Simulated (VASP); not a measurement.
# BeZn3Se4 (I-42m) in VASP: notebook, part 2 of 2

VASP 6.6.1. The steps go on from the part before.

## Step 4: Relaxation of cell and atoms, PBE

The input, INCAR:

```
  ALGO = Normal
  EDIFF = 1E-7
  EDIFFG = -0.04
  ENCUT = 600
  GGA = PE
  IBRION = 2
  ISIF = 3
  ISMEAR = 0
  LASPH = T
  LCHARG = F
  LREAL = F
  LWAVE = F
  NELM = 80
  NSW = 90
  PREC = Accurate
  SIGMA = 0.1
```

The input, KPOINTS:

```
k-points
0
Gamma
  4 4 4
```

The input, POSCAR:

```
BeZn3Se4
1.0
   -2.7382175300      2.7382175300      5.4764350500
    2.7382175300     -2.7382175300      5.4764350500
    2.7382175300      2.7382175300     -5.4764350500
Be Zn Se
1 3 4
Direct
    0.0000000000      0.0000000000      0.0000000000
    0.7500000000      0.2500000000      0.5000000000
    0.5000000000      0.5000000000      0.0000000000
    0.2500000000      0.7500000000      0.5000000000
    0.8750000000      0.3750000000      0.0000000000
    0.6250000000      0.6250000000      0.5000000000
    0.3750000000      0.8750000000      0.0000000000
    0.1250000000      0.1250000000      0.5000000000
```

Potentials or basis: VASP PAW PBE potentials, release 64 (Be, Zn, Se).

Started as:

```sh
$ cat potpaw_PBE.64/Be/POTCAR potpaw_PBE.64/Zn/POTCAR potpaw_PBE.64/Se/POTCAR > POTCAR
$ mpirun -np 1 vasp_std > vasp.out
```

OUTCAR:

```text
EDIFF = 1E-7
   EDIFFG = -0.04
   ENCUT = 600
   GGA = PE
   IBRION = 2
   ISIF = 3
   ISMEAR = 0
   LASPH = T
   LREAL = F
   NELM = 80
   NSW = 90
   PREC = Accurate

 ion  position               nearest neighbor table
   1  0.000  0.000  0.000-   5 2.37   7 2.37   8 2.37   6 2.37
   2  0.750  0.250  0.500-   5 2.37   6 2.37   8 2.37   7 2.37
   3  0.500  0.500  0.000-   5 2.37   6 2.37   7 2.37   8 2.37
   4  0.250  0.750  0.500-   6 2.37   7 2.37   8 2.37   5 2.37
   5  0.875  0.375  0.000-   1 2.37   3 2.37   4 2.37   2 2.37
   6  0.625  0.625  0.500-   1 2.37   2 2.37   4 2.37   3 2.37
   7  0.375  0.875  0.000-   1 2.37   2 2.37   3 2.37   4 2.37
   8  0.125  0.125  0.500-   2 2.37   3 2.37   4 2.37   1 2.37

  LATTYP: Found a body centered tetragonal cell.
 ALAT       =     5.4764350600
 C/A-ratio  =     1.9999999963

  Lattice vectors:

 A1 = (  -2.7382175300,   2.7382175300,   5.4764350500)
 A2 = (   2.7382175300,  -2.7382175300,   5.4764350500)
 A3 = (   2.7382175300,   2.7382175300,  -5.4764350500)

Analysis of symmetry for initial positions (statically):
=====================================================================
 Subroutine PRICEL returns:
 Original cell was already a primitive cell.

 Routine SETGRP: Setting up the symmetry group for a
 body centered tetragonal supercell.

 Subroutine GETGRP returns: Found  8 space group operations
 (whereof  8 operations were pure point group operations)
 out of a pool of 16 trial point group operations.

The static configuration has the point symmetry D_2d.

Analysis of symmetry for dynamics (positions and initial velocities):
=====================================================================
 Subroutine PRICEL returns:
 Original cell was already a primitive cell.

 Routine SETGRP: Setting up the symmetry group for a
 body centered tetragonal supercell.

 Subroutine GETGRP returns: Found  8 space group operations
 (whereof  8 operations were pure point group operations)
 out of a pool of 16 trial point group operations.

The dynamic configuration has the point symmetry D_2d.

 Subroutine INISYM returns: Found  8 space group operations
 (whereof  8 operations are pure point group operations),
 and found     1 'primitive' translations

----------------------------------------------------------------------------------------

                                     Primitive cell

  volume of cell :     164.2456

  direct lattice vectors                    reciprocal lattice vectors
    -2.738217530  2.738217530  5.476435050     0.000000000  0.182600540  0.091300270
     2.738217530 -2.738217530  5.476435050     0.182600540  0.000000000  0.091300270
     2.738217530  2.738217530 -5.476435050     0.182600540  0.182600540  0.000000000

  length of vectors
     6.707235745  6.707235745  6.707235745     0.204153610  0.204153610  0.258236160

  position of ions in fractional coordinates (direct lattice)
     0.000000000  0.000000000  0.000000000
     0.750000000  0.250000000  0.500000000
     0.500000000  0.500000000  0.000000000
     0.250000000  0.750000000  0.500000000
     0.875000000  0.375000000  0.000000000
     0.625000000  0.625000000  0.500000000
     0.375000000  0.875000000  0.000000000
     0.125000000  0.125000000  0.500000000

  ion indices of the primitive-cell ions
   primitive index   ion index
                 1           1
[... 25 lines left out ...]

  Shift w.r.t. Gamma in fractional coordinates (k-lattice)
     0.000000000  0.000000000  0.000000000

 Subroutine IBZKPT returns following result:
 ===========================================

 Found     13 irreducible k-points:

 Following reciprocal coordinates:
            Coordinates               Weight
  0.000000  0.000000  0.000000      1.000000
  0.250000 -0.000000  0.000000      8.000000
  0.500000 -0.000000  0.000000      4.000000
  0.250000  0.250000  0.000000      8.000000
  0.500000  0.250000  0.000000     16.000000
 -0.250000  0.250000  0.000000      4.000000
  0.500000  0.500000  0.000000      2.000000
  0.250000  0.250000  0.250000      2.000000
 -0.250000  0.250000  0.250000      4.000000
  0.500000  0.500000  0.250000      4.000000
 -0.250000  0.500000  0.250000      8.000000
 -0.250000 -0.250000  0.250000      2.000000
  0.500000  0.500000  0.500000      1.000000
   k-points           NKPTS =     13   k-points in BZ     NKDIM =     13   number of bands    NBANDS=     37
   number of dos      NEDOS =    301   number of ions     NIONS =      8
   total plane-waves  NPLWV = 157464
   dimension x,y,z NGX =    54 NGY =   54 NGZ =   54
   dimension x,y,z NGXF=   108 NGYF=  108 NGZF=  108
   ions per type =               1   3   4
   NGX,Y,Z   is equivalent  to a cutoff of  13.38, 13.38, 13.38 a.u.
   NGXF,Y,Z  is equivalent  to a cutoff of  26.77, 26.77, 26.77 a.u.
 SYSTEM =  unknown system
   PREC   = accura    normal or accurate (medium, high low for compatibility)
   ISTART =      0    job   : 0-new  1-cont  2-samecut
   ICHARG =      2    charge: 1-file 2-atom 10-const
   ISPIN  =      1    spin polarized calculation?
   LNONCOLLINEAR =      F non collinear calculations
   LSORBIT =      F    spin-orbit coupling
   LASPH  =      T    aspherical Exc in radial PAW
   ENCUT  =  600.0 eV  44.10 Ry    6.64 a.u.  13.40 13.40 13.40*2*pi/ulx,y,z
   NELM   =     80;   NELMIN=  2; NELMDL= -5     # of ELM steps
   EDIFF  = 0.1E-06   stopping-criterion for ELM
   LREAL  =      F    real-space projection
   EDIFFG = -.4E-01   stopping-criterion for IOM
   NSW    =     90    number of steps for IOM
   IBRION =      2    ionic relax: 0-MD 1-quasi-New 2-CG
   NFREE  =      1    steps in history (QN), initial steepest desc. (CG)
   ISIF   =      3    stress and relaxation
   ISYM   =      2    0-nonsym 1-usesym 2-fastsym
   POTIM  = 0.5000    time-step for ionic-motion
   TEBEG  =    0.0;   TEEND  =   0.0 temperature during run
   PSTRESS=    0.0 pullay stress
   NELECT =      62.0000    total number of electrons
   NUPDOWN=      -1.0000    fix difference up-down
   EMIN   =  10.00;   EMAX   =-10.00  energy-range for DOS
   EFERMI =   0.00;   METHOD = LEGACY
   ISMEAR =     0;   SIGMA  =   0.10  broadening in eV -4-tet -1-fermi 0-gaus
   EFERMI_NEDOS =   21; number of points for ismear=-14 and -15
   IALGO  =     38    algorithm
   IMIX   =      4    mixing-type and parameters
     AMIX     =   0.40;   BMIX     =  1.00
     AMIX_MAG =   1.60;   BMIX_MAG =  1.00
  volume/ion in A,a.u.               =      20.53       138.55
  Fermi-wavevector in a.u.,A,eV,Ry     =   1.183153  2.235834 19.046119  1.399850
  Thomas-Fermi vector in A             =   2.319393
   LORBIT       =      0    0 simple, 1 ext, 2 COOP (PROOUT), +10 PAW based schemes
   GGA     = PE    functional components
   LHFCALC =     F    Hartree Fock is set to
   AEXX    =    0.0000 exact exchange contribution
   IVDW    =     0    specifies the selected vdW correction
   LEPSILON=     F    determine dielectric tensor
   LRPA    =     F    only Hartree local field effects (RPA)
 conjugate gradient relaxation of ions
 non-spin polarized calculation
 Gauss-broadening in eV      SIGMA  =   0.10
  energy-cutoff  :      600.00
  volume of cell :      164.25
 maximum number of plane-waves:      5518
 NGX is ok and might be reduce to    54

--------------------------------------- Ionic step        1  -------------------------------------------

 number of electron      61.9999987 magnetization

 Free energy of the ion-electron system (eV)
  ---------------------------------------------------
  ext. energy  EPLUGINS =         0.00000000
  ---------------------------------------------------
  free energy    TOTEN  =       -26.20497979 eV

  energy without entropy =      -26.20497979  energy(sigma->0) =      -26.20497979

------------------------ aborting loop because EDIFF is reached ----------------------------------------

  FORCE on cell =-STRESS in cart. coord.  units (eV):
  Direction    XX          YY          ZZ          XY          YZ          ZX
  --------------------------------------------------------------------------------------
  -------------------------------------------------------------------------------------
  Total        6.0389656      6.0389656      6.0302131      0.0000000     -0.0000000      0.0000000
  in kB       58.9086831     58.9086831     58.8233042      0.0000000     -0.0000000      0.0000000
  external PRESSURE =      58.8802235 kB  Pullay stress =       0.0000000 kB
[... 239 lines left out ...]
--------------------------------------- Ionic step        7  -------------------------------------------

 number of electron      62.0000000 magnetization

 Free energy of the ion-electron system (eV)
  ---------------------------------------------------
  ext. energy  EPLUGINS =         0.00000000
  ---------------------------------------------------
  free energy    TOTEN  =       -26.86245659 eV

  energy without entropy =      -26.86245659  energy(sigma->0) =      -26.86245659

 E-fermi :   2.1629     XC(G=0):  -9.2412

 val. band max:        1.7311246510   @ k =   0.0000   0.0000   0.0000
 cond. band min:       3.4574805905   @ k =   0.0000   0.0000   0.0000
 fundamental gap:      1.7263559395
 Fermi energy:         2.1629328850

 k-point     1 :       0.0000    0.0000    0.0000
  band No.  band energies     occupation
      1     -11.4591      2.00000
      2     -10.3055      2.00000
      3     -10.2884      2.00000
      4     -10.2884      2.00000
      5      -4.6636      2.00000
      6      -4.6205      2.00000
[... 544 lines left out ...]
  FREE ENERGIE OF THE ION-ELECTRON SYSTEM (eV)
  ---------------------------------------------------
  free  energy   TOTEN  =       -26.8624565944 eV

  energy  without entropy=      -26.8624565944  energy(sigma->0) =      -26.86245659

 reached required accuracy - stopping structural energy minimisation
```

Run time: 12 min. Hardware: 1 thread of Intel Xeon Platinum 8488C (Sapphire Rapids), shared host; peak memory 0.48 GiB.

Results:

```yaml
Free_energy: -26.8625 eV
Relaxed_volume: 21.90 Å³/atom
Relaxed_cell: a = 6.849 Å, b = 6.849 Å, c = 6.849 Å, α = 131.76°, β = 131.76°, γ = 70.61°
Space_group_after_relaxing_to_0.1_Å: I-42m (No. 121)
Energy_gained_by_relaxing: 82.2 meV/atom
Ionic_steps: 7
Pressure_after_relaxing: 0.0 GPa
Largest_force_after_relaxing: 0.033 eV/Å
Band_gap_on_the_k_mesh: 1.73 eV
```

Forces on the atoms (eV/Å):
```
Be   0.000  0.000  0.000
Zn   0.000  0.000  0.000
Zn   0.000  0.000  0.000
Zn   0.000  0.000  0.000
Se  -0.013  0.013  0.028
Se   0.013  0.013 -0.028
Se   0.013 -0.013  0.028
Se  -0.013 -0.013 -0.028
```

Step by step:
| step | energy change (eV) | largest force (eV/Å) | pressure (GPa) | volume (Å³) |
| --- | --- | --- | --- | --- |
| 1 | 0.0000 | 1.5269 | 5.89 | 164.25 |
| 2 | -0.4906 | 0.6416 | -2.08 | 182.84 |
| 3 | -0.4926 | 0.6933 | -1.66 | 181.50 |
| 4 | -0.6128 | 0.3867 | -0.88 | 178.23 |
| 5 | -0.6564 | 0.0754 | 0.10 | 174.86 |
| 6 | -0.6565 | 0.0739 | 0.06 | 174.99 |
| 7 | -0.6575 | 0.0330 | -0.01 | 175.17 |

Final structure:
```
Be Zn Se
1.0
    -2.79905    2.79905    5.58958
     2.79905   -2.79905    5.58958
     2.79905    2.79905   -5.58958
Be Zn Se
1 3 4
Direct
  0.00000 0.00000 0.00000
  0.75000 0.25000 0.50000
  0.50000 0.50000 0.00000
  0.25000 0.75000 0.50000
  0.88464 0.35075 0.00000
  0.64925 0.64925 0.53389
  0.35075 0.88464 0.00000
  0.11536 0.11536 0.46611
```

Levels at points of the mesh, in eV from the valence-band top:
| k point | band 29 | band 30 | band 31 | band 32 | band 33 | band 34 |
| --- | --- | --- | --- | --- | --- | --- |
| (0.00, 0.00, 0.00) | -0.06 | 0.00 | 0.00 | 1.73 | 2.95 | 3.38 |
| (0.50, 0.00, 0.00) | -1.53 | -0.97 | -0.78 | 3.90 | 4.34 | 4.78 |
| (0.50, 0.50, 0.00) | -0.81 | -0.71 | -0.56 | 2.59 | 2.74 | 4.34 |
| (0.50, 0.50, 0.50) | -1.38 | -1.08 | -1.08 | 3.03 | 3.03 | 3.20 |

## Step 5: Single point, PBE (19.20 Å³/atom)

This run uses another cell than the first one, of 19.20 Å³/atom.

The input, INCAR:

```
PREC = Accurate
ENCUT = 520
EDIFF = 1E-6
ISMEAR = 0
SIGMA = 0.02
LREAL = False
LASPH = True
NELM = 60
ALGO = Normal
ISIF = 2
LWAVE = False
LCHARG = False
GGA = PE
NBANDS = 41
```

The input, KPOINTS:

```
regular mesh
0
Gamma
  8 8 8
```

The input, POSCAR:

```
BeZn3Se4
1.0
   -2.6813712285      2.6813712285      5.3402488120
    2.6813712285     -2.6813712285      5.3402488120
    2.6813712285      2.6813712285     -5.3402488120
Be Zn Se
1 3 4
Direct
    0.0000000000      0.0000000000      0.0000000000
    0.7500000000      0.2500000000      0.5000000000
    0.5000000000      0.5000000000      0.0000000000
    0.2500000000      0.7500000000      0.5000000000
    0.8855210445      0.3495051829      0.0000000000
    0.6504948171      0.6504948171      0.5360158616
    0.3495051829      0.8855210445      0.0000000000
    0.1144789555      0.1144789555      0.4639841384
```

Potentials or basis: VASP PAW PBE potentials, release 64 (Be, Zn, Se).

Started as:

```sh
$ cat potpaw_PBE.64/Be/POTCAR potpaw_PBE.64/Zn/POTCAR potpaw_PBE.64/Se/POTCAR > POTCAR
$ mpirun -np 1 vasp_std > vasp.out
```

OUTCAR:

```text
PREC = Accurate
   ENCUT = 520
   EDIFF = 1E-6
   ISMEAR = 0
   LREAL = False
   LASPH = True
   NELM = 60
   ISIF = 2
   GGA = PE

 ion  position               nearest neighbor table
   1  0.000  0.000  0.000-   5 2.16   6 2.16   7 2.16   8 2.16
   2  0.750  0.250  0.500-   6 2.37   8 2.37   7 2.37   5 2.37
   3  0.500  0.500  0.000-   6 2.39   5 2.39   7 2.39   8 2.39
   4  0.250  0.750  0.500-   6 2.37   8 2.37   5 2.37   7 2.37
[... 1272 lines left out ...]
  -------------------------------------------------------------------------------------
  Total       10.2367264     10.2367264     10.2236794      0.0000000      0.0000000      0.0000000
  in kB      106.7914061    106.7914061    106.6552974      0.0000000      0.0000000      0.0000000
  external PRESSURE =     106.7460366 kB  Pullay stress =       0.0000000 kB

 VOLUME and BASIS-vectors are now :
 -----------------------------------------------------------------------------
  energy-cutoff  :      520.00
  volume of cell :      153.58
      direct lattice vectors                 reciprocal lattice vectors
    -2.681371229  2.681371229  5.340248812     0.000000000  0.186471755  0.093628596
     2.681371229 -2.681371229  5.340248812     0.186471755  0.000000000  0.093628596
     2.681371229  2.681371229 -5.340248812     0.186471755  0.186471755  0.000000000

 POSITION                                       TOTAL-FORCE (eV/Angst)
 -----------------------------------------------------------------------------------
      0.00000      0.00000      0.00000        -0.000000      0.000000      0.000000
     -0.00000      2.68137      2.67012        -0.000000      0.000000      0.000000
      0.00000      0.00000      5.34025        -0.000000      0.000000      0.000000
      2.68137     -0.00000      2.67012        -0.000000      0.000000      0.000000
     -1.43726      1.43726      6.59535        -0.014239      0.014239     -0.011546
      1.43726      1.43726      4.08515         0.014239      0.014239      0.011546
      1.43726     -1.43726      6.59535         0.014239     -0.014239     -0.011546
      1.24411      1.24411     -1.25510        -0.014239     -0.014239      0.011546
 -----------------------------------------------------------------------------------
    total drift:                               -0.000010     -0.000010      0.000000

  FREE ENERGIE OF THE ION-ELECTRON SYSTEM (eV)
  ---------------------------------------------------
  free  energy   TOTEN  =       -26.2282733672 eV

  energy  without entropy=      -26.2282733672  energy(sigma->0) =      -26.22827337
```

OSZICAR:

```text
N       E                     dE             d eps       ncg     rms          rms(c)
DAV:   1     0.477620179910E+03    0.47762E+03   -0.28004E+04  4838   0.171E+03
DAV:   2     0.323815521241E+02   -0.44524E+03   -0.42185E+03  4862   0.390E+02
DAV:   3    -0.253890171035E+02   -0.57771E+02   -0.56612E+02  5601   0.136E+02
DAV:   4    -0.276182120645E+02   -0.22292E+01   -0.22198E+01  5814   0.261E+01
DAV:   5    -0.276414500415E+02   -0.23238E-01   -0.23225E-01  5698   0.264E+00    0.105E+01
DAV:   6    -0.262766325156E+02    0.13648E+01   -0.28742E+00  6740   0.424E+01    0.798E+00
DAV:   7    -0.262270155040E+02    0.49617E-01   -0.21769E+00  5808   0.705E+00    0.328E+00
DAV:   8    -0.262263208386E+02    0.69467E-03   -0.63602E-02  5410   0.268E+00    0.113E+00
DAV:   9    -0.262277718451E+02   -0.14510E-02   -0.14695E-02  6143   0.174E+00    0.148E-01
DAV:  10    -0.262279854429E+02   -0.21360E-03   -0.21361E-03  5795   0.787E-01    0.813E-02
DAV:  11    -0.262282031249E+02   -0.21768E-03   -0.56593E-04  5644   0.325E-01    0.340E-02
DAV:  12    -0.262282637254E+02   -0.60601E-04   -0.13547E-04  5509   0.111E-01    0.129E-02
DAV:  13    -0.262282714936E+02   -0.77681E-05   -0.21384E-05  5716   0.329E-02    0.661E-03
DAV:  14    -0.262282730899E+02   -0.15963E-05   -0.44506E-06  5217   0.454E-02    0.281E-03
DAV:  15    -0.262282733672E+02   -0.27737E-06   -0.14670E-06  4047   0.163E-02
   1 F= -.26228273E+02 E0= -.26228273E+02  d E =-.586843E-18
```

It took 8.5 min on 1 thread of Intel Xeon Platinum 8488C (Sapphire Rapids), shared host; peak memory 0.55 GiB.

Results:

```
Free energy            : -26.2283 eV
Pressure               : 10.7 GPa
Largest force          : 0.023 eV/Å
Band gap on the k mesh : 2.34 eV
```

Forces on the atoms (eV/Å):
```
Be   0.000  0.000  0.000
Zn   0.000  0.000  0.000
Zn   0.000  0.000  0.000
Zn   0.000  0.000  0.000
Se  -0.014  0.014 -0.012
Se   0.014  0.014  0.012
Se   0.014 -0.014 -0.012
Se  -0.014 -0.014  0.012
```

Caveat: the cell stands under pressure. A k mesh can miss the band edges.

## Step 6: Summary

| task | cell | k mesh | cutoff (eV) | smearing | gap on the mesh (eV) | pressure (GPa) | largest force (eV/Å) |
| --- | --- | --- | --- | --- | --- | --- | --- |
| single point | a = 6.707 Å, angles 131.8, 131.8, 70.5°, 8 atoms, atomic positions A | 4 × 4 × 4 | 520 | gaussian 0.1 eV | 2.05 | 5.9 | 1.53 |
| single point | a = 6.837 Å, angles 131.8, 131.8, 70.6°, 8 atoms, atomic positions B | 4 × 4 × 4 | 520 | gaussian 0.1 eV | 1.75 | 0.4 | 0.04 |
| relaxation of cell and atoms | relaxed from a = 6.707 Å, angles 131.8, 131.8, 70.5°, 8 atoms, atomic positions A | 4 × 4 × 4 | 600 | gaussian 0.1 eV | 1.73 | 0.0 | 0.03 |
| single point | a = 6.550 Å, angles 131.7, 131.7, 70.8°, 8 atoms, atomic positions C | 8 × 8 × 8 | 520 | gaussian 0.02 eV | 2.34 | 10.7 | 0.02 |

Alike in all rows: level PBE; potentials or basis VASP PAW PBE potentials, release 64 (Be, Zn, Se); no spin polarisation.

Caveats: the cell stands under pressure (at least some runs); forces of over 1 eV/Å act on the atoms, so gaps and moduli don't describe the material at rest (at least some runs).

Total energies depend on the potentials used, so only differences within one code and one set of settings carry meaning.
